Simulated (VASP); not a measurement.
# Pb (Im-3m) in VASP: a series of runs

Pb is run at these levels: HSE06, B3LYP, HF; tasks: relaxation of cell and atoms, single point.

Program: VASP 6.6.1. These are calculated values, not measurements. Logs are shortened: lines on timing, memory, paths and dates and some standing lists are left out, and cuts for length are marked.

### Step 1. The cell of the first run

Symmetry: Im-3m, No. 229, cubic system. Conventional cell: a = 3.959 Å, b = 3.959 Å, c = 3.959 Å, α = 90.00°, β = 90.00°, γ = 90.00°. Pb (site symmetry m-3m) has 14 Pb at 3.43 to 3.96 Å within 4.5 Å.

This isn't the form of Pb at room conditions, which is fcc.

### Step 2. Relaxation of cell and atoms, HSE06

Contents of POSCAR:

```
Pb
1.0
   -1.9796595667      1.9796595667      1.9796595667
    1.9796595667     -1.9796595667      1.9796595667
    1.9796595667      1.9796595667     -1.9796595667
Pb
1
Direct
    0.0000000000      0.0000000000      0.0000000000
```

Contents of INCAR.step1:

```
ALGO = Normal ; EDIFF = 1E-5
ENCUT = 600 ; GGA = PE
ISMEAR = -1 ; LASPH = True
LCHARG = False ; LREAL = False
LWAVE = True ; NBANDS = 13
NELM = 60 ; PREC = Accurate
SIGMA = 0.05
```

Contents of INCAR.step2:

```
ALGO = Normal ; EDIFF = 1E-6
EDIFFG = -0.01 ; ENCUT = 600
GGA = PE ; HFSCREEN = 0.2079
IBRION = 2 ; ISIF = 3
ISMEAR = -1 ; ISTART = 1
LASPH = True ; LCHARG = False
LHFCALC = True ; LREAL = False
LWAVE = False ; NELM = 60
NSW = 60 ; PREC = Accurate
PRECFOCK = Normal ; SIGMA = 0.05
```

Contents of KPOINTS:

```
k-points
0
Gamma
  5 5 5
```

Potentials or basis: VASP PAW PBE potentials, release 64 (Pb_d).

The run is started by

```
cat potpaw_PBE.64/Pb_d/POTCAR > POTCAR
cp INCAR.step1 INCAR
mpirun -np 1 vasp_std > vasp.out
cp INCAR.step2 INCAR
mpirun -np 1 vasp_std > vasp.out
```

OUTCAR:

```text
EDIFF = 1E-6
   EDIFFG = -0.01
   ENCUT = 600
   GGA = PE
   HFSCREEN = 0.2079
   IBRION = 2
   ISIF = 3
   ISMEAR = -1
   ISTART = 1
   LASPH = True
   LHFCALC = True
   LREAL = False
   NELM = 60
   NSW = 60
   PREC = Accurate
   PRECFOCK = Normal

 ion  position               nearest neighbor table
   1  0.000  0.000  0.000-

  LATTYP: Found a body centered cubic cell.
 ALAT       =     3.9593191334

  Lattice vectors:

 A1 = (  -1.9796595667,   1.9796595667,   1.9796595667)
 A2 = (   1.9796595667,  -1.9796595667,   1.9796595667)
 A3 = (   1.9796595667,   1.9796595667,  -1.9796595667)

Analysis of symmetry for initial positions (statically):
=====================================================================
 Subroutine PRICEL returns:
 Original cell was already a primitive cell.

 Routine SETGRP: Setting up the symmetry group for a
 body centered cubic supercell.

 Subroutine GETGRP returns: Found 48 space group operations
 (whereof 48 operations were pure point group operations)
 out of a pool of 48 trial point group operations.

The static configuration has the point symmetry O_h .

Analysis of symmetry for dynamics (positions and initial velocities):
=====================================================================
 Subroutine PRICEL returns:
 Original cell was already a primitive cell.

 Routine SETGRP: Setting up the symmetry group for a
 body centered cubic supercell.

 Subroutine GETGRP returns: Found 48 space group operations
 (whereof 48 operations were pure point group operations)
 out of a pool of 48 trial point group operations.

The dynamic configuration has the point symmetry O_h .

 Subroutine INISYM returns: Found 48 space group operations
 (whereof 48 operations are pure point group operations),
 and found     1 'primitive' translations

----------------------------------------------------------------------------------------

                                     Primitive cell

  volume of cell :      31.0336

  direct lattice vectors                    reciprocal lattice vectors
    -1.979659567  1.979659567  1.979659567     0.000000000  0.252568678  0.252568678
     1.979659567 -1.979659567  1.979659567     0.252568678  0.000000000  0.252568678
     1.979659567  1.979659567 -1.979659567     0.252568678  0.252568678  0.000000000

  length of vectors
     3.428870951  3.428870951  3.428870951     0.357186050  0.357186050  0.357186050

  position of ions in fractional coordinates (direct lattice)
     0.000000000  0.000000000  0.000000000

  ion indices of the primitive-cell ions
   primitive index   ion index
                 1           1

----------------------------------------------------------------------------------------

 KPOINTS: k-points

Automatic generation of k-mesh.
 Grid dimensions read from file:
 generate k-points for:    5    5    5

 Generating k-lattice:

  Cartesian coordinates                     Fractional coordinates (reciprocal lattice)
     0.000000000  0.050513736  0.050513736     0.200000000  0.000000000  0.000000000
     0.050513736  0.000000000  0.050513736     0.000000000  0.200000000  0.000000000
     0.050513736  0.050513736  0.000000000     0.000000000  0.000000000  0.200000000

  Length of vectors
     0.071437210  0.071437210  0.071437210

  Shift w.r.t. Gamma in fractional coordinates (k-lattice)
     0.000000000  0.000000000  0.000000000

 Subroutine IBZKPT returns following result:
 ===========================================

 Found     10 irreducible k-points:

 Following reciprocal coordinates:
            Coordinates               Weight
  0.000000  0.000000  0.000000      1.000000
  0.200000  0.000000  0.000000     12.000000
  0.400000  0.000000  0.000000     12.000000
  0.200000  0.200000  0.000000     24.000000
  0.400000  0.200000  0.000000     24.000000
  0.200000  0.200000  0.200000      8.000000
 -0.200000  0.200000  0.200000      6.000000
 -0.400000  0.400000  0.200000     24.000000
 -0.400000 -0.400000  0.200000      8.000000
 -0.400000  0.400000  0.400000      6.000000
   k-points           NKPTS =     10   k-points in BZ     NKDIM =    125   number of bands    NBANDS=     11
   number of dos      NEDOS =    301   number of ions     NIONS =      1
   total plane-waves  NPLWV =  21952
   dimension x,y,z NGX =    28 NGY =   28 NGZ =   28
   dimension x,y,z NGXF=    56 NGYF=   56 NGZF=   56
   ions per type =               1
   NGX,Y,Z   is equivalent  to a cutoff of  13.58, 13.58, 13.58 a.u.
   NGXF,Y,Z  is equivalent  to a cutoff of  27.15, 27.15, 27.15 a.u.
 SYSTEM =  unknown system
   PREC   = accura    normal or accurate (medium, high low for compatibility)
   ISTART =      1    job   : 0-new  1-cont  2-samecut
   ICHARG =      0    charge: 1-file 2-atom 10-const
   ISPIN  =      1    spin polarized calculation?
   LNONCOLLINEAR =      F non collinear calculations
   LSORBIT =      F    spin-orbit coupling
   LASPH  =      T    aspherical Exc in radial PAW
   ENCUT  =  600.0 eV  44.10 Ry    6.64 a.u.   6.85  6.85  6.85*2*pi/ulx,y,z
   NELM   =     60;   NELMIN=  2; NELMDL=  0     # of ELM steps
   EDIFF  = 0.1E-05   stopping-criterion for ELM
   LREAL  =      F    real-space projection
   EDIFFG = -.1E-01   stopping-criterion for IOM
   NSW    =     60    number of steps for IOM
   IBRION =      2    ionic relax: 0-MD 1-quasi-New 2-CG
   NFREE  =      1    steps in history (QN), initial steepest desc. (CG)
   ISIF   =      3    stress and relaxation
   ISYM   =      3    0-nonsym 1-usesym 2-fastsym
   POTIM  = 0.5000    time-step for ionic-motion
   TEBEG  =    0.0;   TEEND  =   0.0 temperature during run
   PSTRESS=    0.0 pullay stress
   NELECT =      14.0000    total number of electrons
   NUPDOWN=      -1.0000    fix difference up-down
   EMIN   =  10.00;   EMAX   =-10.00  energy-range for DOS
   EFERMI =   0.00;   METHOD = LEGACY
   ISMEAR =    -1;   SIGMA  =   0.05  broadening in eV -4-tet -1-fermi 0-gaus
   EFERMI_NEDOS =   21; number of points for ismear=-14 and -15
   IALGO  =     38    algorithm
   IMIX   =      1    mixing-type and parameters
     AMIX     =   0.40;   BMIX     =  1.00
     AMIX_MAG =   1.60;   BMIX_MAG =  1.00
  volume/ion in A,a.u.               =      31.03       209.42
  Fermi-wavevector in a.u.,A,eV,Ry     =   1.255568  2.372680 21.448927  1.576452
  Thomas-Fermi vector in A             =   2.389319
   LORBIT       =      0    0 simple, 1 ext, 2 COOP (PROOUT), +10 PAW based schemes
   GGA     = PE    functional components
   LHFCALC =     T    Hartree Fock is set to
   PRECFOCK=normal    Normal, Fast or Accurate (Low or Medium for compatibility)
   ENCUT4O =  -1.0   cutoff for four orbital integrals eV
   NKREDX  =     1    reduce k-point grid by
   NKREDY  =     1    reduce k-point grid by
   NKREDZ  =     1    reduce k-point grid by
   AEXX    =    0.2500 exact exchange contribution
   HFSCREEN=    0.2079 screening length (either q_TF or 0.3 A-1)
   HFSCREENC=   0.2079 screening length for correlation (either q_TF or 0.3 A-1)
   ENCUTFOCK=  -1.0 apply spherical cutoff to Coloumb kernel
   IVDW    =     0    specifies the selected vdW correction
   LEPSILON=     F    determine dielectric tensor
   LRPA    =     F    only Hartree local field effects (RPA)
 conjugate gradient relaxation of ions
 non-spin polarized calculation
  energy-cutoff  :      600.00
  volume of cell :       31.03
 maximum number of plane-waves:      1055
  NGX = 24; NGY = 24; NGZ = 24

--------------------------------------- Ionic step        1  -------------------------------------------

 number of electron      14.0000002 magnetization

 Free energy of the ion-electron system (eV)
  ---------------------------------------------------
  ext. energy  EPLUGINS =         0.00000000
  ---------------------------------------------------
  free energy    TOTEN  =        -3.96985459 eV

  energy without entropy =       -3.95982884  energy(sigma->0) =       -3.96484172

------------------------ aborting loop because EDIFF is reached ----------------------------------------

  FORCE on cell =-STRESS in cart. coord.  units (eV):
  Direction    XX          YY          ZZ          XY          YZ          ZX
  --------------------------------------------------------------------------------------
  -------------------------------------------------------------------------------------
  Total        0.3219795      0.3219795      0.3219795     -0.0000000     -0.0000000     -0.0000000
  in kB       16.6229204     16.6229204     16.6229204     -0.0000000     -0.0000000     -0.0000000
  external PRESSURE =      16.6229204 kB  Pullay stress =       0.0000000 kB
[... 86 lines left out ...]
  FREE ENERGIE OF THE ION-ELECTRON SYSTEM (eV)
  ---------------------------------------------------
  free  energy   TOTEN  =        -3.9756488279 eV

  energy  without entropy=       -3.9646273881  energy(sigma->0) =       -3.97013811

[... ionic steps 4 to 8 ...]

--------------------------------------- Ionic step        9  -------------------------------------------

 number of electron      13.9999997 magnetization

------------------------ aborting loop because EDIFF is reached ----------------------------------------

  FORCE on cell =-STRESS in cart. coord.  units (eV):
  Direction    XX          YY          ZZ          XY          YZ          ZX
  --------------------------------------------------------------------------------------
  -------------------------------------------------------------------------------------
  Total        0.0167759      0.0167759      0.0167759      0.0000000      0.0000000     -0.0000000
  in kB        0.8356700      0.8356700      0.8356700      0.0000000      0.0000000     -0.0000000
  external PRESSURE =       0.8356700 kB  Pullay stress =       0.0000000 kB
[... 55 lines left out ...]
  energy  without entropy=       -3.9646518949  energy(sigma->0) =       -3.97015206

--------------------------------------- Ionic step       11  -------------------------------------------

 number of electron      13.9999997 magnetization

 Free energy of the ion-electron system (eV)
  ---------------------------------------------------
  ext. energy  EPLUGINS =         0.00000000
  ---------------------------------------------------
  free energy    TOTEN  =        -3.97565232 eV

  energy without entropy =       -3.96464565  energy(sigma->0) =       -3.97014899

 E-fermi :   6.7774     XC(G=0):  -8.2177

 val. band max:        6.7220068497   @ k =  -0.4000   0.4000   0.4000
 cond. band min:       6.8990090018   @ k =   0.4000   0.2000   0.0000
 fundamental gap:      0.1770021521
 Fermi energy:         6.7773725990

 k-point     1 :       0.0000    0.0000    0.0000
  band No.  band energies     occupation
      1     -12.4103      2.00000
      2     -12.4103      2.00000
      3     -12.4103      2.00000
      4     -12.1996      2.00000
      5     -12.1996      2.00000
      6      -6.0825      2.00000
      7      14.4680      0.00000
      8      14.4680      0.00000
      9      14.4680      0.00000
     10      18.3262      0.00000
     11      18.3262      0.00000
[... 152 lines left out ...]
  FREE ENERGIE OF THE ION-ELECTRON SYSTEM (eV)
  ---------------------------------------------------
  free  energy   TOTEN  =        -3.9756523225 eV

  energy  without entropy=       -3.9646456492  energy(sigma->0) =       -3.97014899

 reached required accuracy - stopping structural energy minimisation
```

Wall time 55 min (1 thread of Intel Xeon Platinum 8488C (Sapphire Rapids), shared host); peak memory 0.29 GiB.

Results:

* Free energy: -3.9757 eV
* Relaxed volume: 32.17 Å³/atom
* Relaxed cell: a = 3.470 Å, b = 3.470 Å, c = 3.470 Å, α = 109.47°, β = 109.47°, γ = 109.47°
* Space group after relaxing (to 0.1 Å): Im-3m (No. 229)
* Energy gained by relaxing: 5.8 meV/atom
* Ionic steps: 11
* Pressure after relaxing: 0.0 GPa
* Band gap on the k mesh: zero (bands 7 and 8 overlap by 9.63 eV)

The path:
```tsv
step	energy change (eV)	largest force (eV/Å)	pressure (GPa)	volume (Å³)
1	0.0000	0.0000	1.66	31.03
2	-0.0054	0.0000	-0.33	32.50
3	-0.0058	0.0000	-0.08	32.20
4	-0.0058	0.0000	-0.08	32.14
5	-0.0047	0.0000	0.64	31.67
6	-0.0058	0.0000	0.23	32.09
7	-0.0058	0.0000	0.14	32.12
8	-0.0058	0.0000	0.12	32.13
9	-0.0058	0.0000	0.08	32.16
10	-0.0058	0.0000	0.10	32.17
11	-0.0058	0.0000	0.04	32.17
```

Final structure:
```yaml
crystal:
  lattice:
    - [-2.00363, 2.00363, 2.00363]
    - [2.00363, -2.00363, 2.00363]
    - [2.00363, 2.00363, -2.00363]
  atoms:
    - { symbol: Pb, position: [0.00000, 0.00000, 0.00000] }
```

Caveat: the k points lie up to 0.44 Å⁻¹ apart in the final cell, too coarse for converged energies and pressures of a metal; the PAW data sets were made with another functional, which shifts forces and pressure a little; spin-orbit coupling is left out, which moves the levels of the heavy elements.

### Step 3. Single point, B3LYP

This run uses another cell than the first one, of 32.27 Å³/atom.

Contents of POSCAR:

```
Pb
1.0
   -2.0057107064      2.0057107064      2.0057107064
    2.0057107064     -2.0057107064      2.0057107064
    2.0057107064      2.0057107064     -2.0057107064
Pb
1
Direct
    0.0000000000      0.0000000000      0.0000000000
```

Contents of INCAR.step1:

```
SYSTEM = Pb
ALGO = Normal
EDIFF = 1E-5
ENCUT = 400
GGA = PE
GGA_COMPAT = .FALSE.
ISIF = 2
ISMEAR = -1
LASPH = .TRUE.
LCHARG = .FALSE.
LREAL = .FALSE.
LWAVE = .TRUE.
NBANDS = 13
NELM = 120
PREC = Accurate
SIGMA = 0.05
```

Contents of INCAR.step2:

```
SYSTEM = Pb
AEXX = 0.2
AGGAC = 0.81
AGGAX = 0.72
ALDAC = 0.19
ALGO = Normal
EDIFF = 1E-6
ENCUT = 400
GGA = B3
GGA_COMPAT = .FALSE.
ISIF = 2
ISMEAR = -1
ISTART = 1
LASPH = .TRUE.
LCHARG = .FALSE.
LHFCALC = .TRUE.
LREAL = .FALSE.
LWAVE = .FALSE.
NBANDS = 13
NELM = 120
PREC = Accurate
PRECFOCK = Normal
SIGMA = 0.05
```

Contents of KPOINTS:

```
k-points
0
G
  5 5 5
  0 0 0
```

Potentials or basis: VASP PAW PBE potentials, release 64 (Pb_d).

The run is started by

```
cat potpaw_PBE.64/Pb_d/POTCAR > POTCAR
cp INCAR.step1 INCAR
mpirun -np 1 vasp_std > vasp.out
cp INCAR.step2 INCAR
mpirun -np 1 vasp_std > vasp.out
```

OUTCAR:

```text
SYSTEM = Pb
   AEXX = 0.2
   EDIFF = 1E-6
   ENCUT = 400
   GGA = B3
   ISIF = 2
   ISMEAR = -1
   ISTART = 1
   LASPH = .TRUE.
   LHFCALC = .TRUE.
   LREAL = .FALSE.
   NELM = 120
   PREC = Accurate
   PRECFOCK = Normal

 ion  position               nearest neighbor table
   1  0.000  0.000  0.000-

  LATTYP: Found a body centered cubic cell.
 ALAT       =     4.0114214128

  Lattice vectors:

 A1 = (  -2.0057107064,   2.0057107064,   2.0057107064)
 A2 = (   2.0057107064,  -2.0057107064,   2.0057107064)
 A3 = (   2.0057107064,   2.0057107064,  -2.0057107064)

Analysis of symmetry for initial positions (statically):
=====================================================================
 Subroutine PRICEL returns:
 Original cell was already a primitive cell.

 Routine SETGRP: Setting up the symmetry group for a
 body centered cubic supercell.

 Subroutine GETGRP returns: Found 48 space group operations
 (whereof 48 operations were pure point group operations)
 out of a pool of 48 trial point group operations.

[... 159 lines left out ...]
 k-point     1 :       0.0000    0.0000    0.0000
  band No.  band energies     occupation
      1     -12.0988      2.00000
      2     -12.0988      2.00000
      3     -12.0988      2.00000
      4     -11.8860      2.00000
      5     -11.8860      2.00000
      6      -5.9275      2.00000
      7      14.6595      0.00000
      8      14.6595      0.00000
      9      14.6595      0.00000
     10      18.9938      0.00000
     11      18.9938      0.00000
     12      18.9938      0.00000
     13      19.0966      0.00000
[... 130 lines left out ...]
  band No.  band energies     occupation
      1     -12.1159      2.00000
      2     -12.0932      2.00000
      3     -11.8284      2.00000
      4     -11.8284      2.00000
      5     -11.8167      2.00000
      6      -0.3402      2.00000
      7       5.9712      2.00000
      8       6.7136      1.83332
      9       6.7136      1.83331
     10      12.4945      0.00000
     11      14.3434      0.00000
     12      23.4776      0.00000
     13      24.7756      0.00000

------------------------ aborting loop because EDIFF is reached ----------------------------------------

  FORCE on cell =-STRESS in cart. coord.  units (eV):
  Direction    XX          YY          ZZ          XY          YZ          ZX
  --------------------------------------------------------------------------------------
  -------------------------------------------------------------------------------------
  Total        0.5057024      0.5057024      0.5057024      0.0000000      0.0000000     -0.0000000
  in kB       25.1038717     25.1038717     25.1038717      0.0000000      0.0000000     -0.0000000
  external PRESSURE =      25.1038717 kB  Pullay stress =       0.0000000 kB

 VOLUME and BASIS-vectors are now :
 -----------------------------------------------------------------------------
  energy-cutoff  :      400.00
  volume of cell :       32.27
      direct lattice vectors                 reciprocal lattice vectors
    -2.005710706  2.005710706  2.005710706     0.000000000  0.249288194  0.249288194
     2.005710706 -2.005710706  2.005710706     0.249288194  0.000000000  0.249288194
     2.005710706  2.005710706 -2.005710706     0.249288194  0.249288194  0.000000000

 POSITION                                       TOTAL-FORCE (eV/Angst)
 -----------------------------------------------------------------------------------
      0.00000      0.00000      0.00000        -0.000000      0.000000     -0.000000
 -----------------------------------------------------------------------------------
    total drift:                               -0.000000      0.000000     -0.000000

  FREE ENERGIE OF THE ION-ELECTRON SYSTEM (eV)
  ---------------------------------------------------
  free  energy   TOTEN  =        -3.6608622780 eV

  energy  without entropy=       -3.6581069539  energy(sigma->0) =       -3.65948462
```

OUTCAR.step1:

```text
SYSTEM = Pb
   EDIFF = 1E-5
   ENCUT = 400
   GGA = PE
   ISIF = 2
   ISMEAR = -1
   LASPH = .TRUE.
[... 359 lines left out ...]
 -----------------------------------------------------------------------------------
      0.00000      0.00000      0.00000        -0.000000      0.000000     -0.000000
 -----------------------------------------------------------------------------------
    total drift:                               -0.000000     -0.000000      0.000000

  FREE ENERGIE OF THE ION-ELECTRON SYSTEM (eV)
  ---------------------------------------------------
  free  energy   TOTEN  =        -3.4764384183 eV

  energy  without entropy=       -3.4606112025  energy(sigma->0) =       -3.46852481
```

OSZICAR.step1:

```text
N       E                     dE             d eps       ncg     rms          rms(c)
DAV:   1     0.946684821893E+02    0.94668E+02   -0.62460E+03   270   0.105E+03
DAV:   2     0.936058844052E+00   -0.93732E+02   -0.90722E+02   285   0.279E+02
DAV:   3    -0.338274662179E+01   -0.43188E+01   -0.43111E+01   336   0.655E+01
DAV:   4    -0.348000298995E+01   -0.97256E-01   -0.97238E-01   336   0.108E+01
DAV:   5    -0.348430759029E+01   -0.43046E-02   -0.43046E-02   334   0.198E+00    0.467E-01
DAV:   6    -0.347774331248E+01    0.65643E-02   -0.10054E-02   333   0.172E+00    0.232E-01
DAV:   7    -0.347642181694E+01    0.13215E-02   -0.43971E-03   305   0.106E+00    0.783E-02
DAV:   8    -0.347644084545E+01   -0.19029E-04   -0.33947E-04   330   0.277E-01    0.872E-03
DAV:   9    -0.347643841831E+01    0.24271E-05   -0.63846E-06   185   0.449E-02
   1 F= -.34764384E+01 E0= -.34685248E+01  d E =-.158272E-01
```

Run time: 11 min. Hardware: 1 thread of Intel Xeon 8259CL, shared host; peak memory 0.11 GiB.

What came out:

```
Free energy            : -3.6609 eV
Pressure               : 2.5 GPa
Band gap on the k mesh : zero (bands 7 and 8 overlap by 9.74 eV)
```

Caveat: the k points lie up to 0.44 Å⁻¹ apart, too coarse for converged energies and pressures of a metal; the PAW data sets were made with another functional, which shifts forces and pressure a little; spin-orbit coupling is left out, which moves the levels of the heavy elements.

[end of part 1 of 2]

The gap in the log of VASP goes by the Fermi energy; the results here count the filled bands.